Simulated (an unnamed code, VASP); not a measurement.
# One calculation of Be3H2, two programs

```xyz
5
Lattice="1.2445 0.7185 5.8823 -1.2445 0.7185 5.8823 0.0000 -1.4370 5.8823" Properties=species:S:1:pos:R:3 pbc="T T T"
Be    0.0000    0.0000    0.0000
Be    0.0000    0.0000    3.7494
Be    0.0000    0.0000   13.8974
H     0.0000    0.0000    6.7965
H     0.0000    0.0000   10.8503
```

Alike in both runs: functional PBE; k mesh 6 × 6 × 6; occupations gaussian, width 0.1 eV; no spin polarisation.

The unnamed code relaxed the structure, and its values are those at the end. VASP's run is a single point on that final structure, the one shown.

|  | VASP | unnamed code |
| --- | --- | --- |
| version | VASP 6.6.1 | unnamed code |
| potentials or method | VASP PAW PBE potentials, release 64 (Be, H) | scalar-relativistic, plane waves, PAW |
| plane-wave cutoff (eV) | 520 | 420 |
| valence electrons in the cell | 8 | 8 |

The unnamed code gave:

```
gap on the k mesh at the Fermi level (eV) : none
pressure (GPa)                            : -0.1
rms of the force components (eV/Å)        : 0.001
```

Problem. Estimate VASP's values.

Solution. gap on the k mesh at the Fermi level (eV): none; pressure (GPa): -0.1; rms of the force components (eV/Å): 0.004.

A gap of «none» marks a metal or a gap that the smearing closes. With one functional, cell and mesh, what is left measures potentials, basis and numerics.

The k mesh is coarse, so the values compare programs but aren't converged.

How long it took:

- unnamed code: 3.4 s of wall time on 1 thread of an Intel Xeon 6975P-C (Granite Rapids), started by `dft run input.yaml --threads 1 --pin off --max-ram 2560MiB --backend cpu --events-out ev --progress --plain --runs-dir out`.

Each run was timed once on a shared host, so it is rough. The unnamed code's time covers its whole relaxation, of 7 steps. The unnamed code was a development build. These times show the scale of the cost.
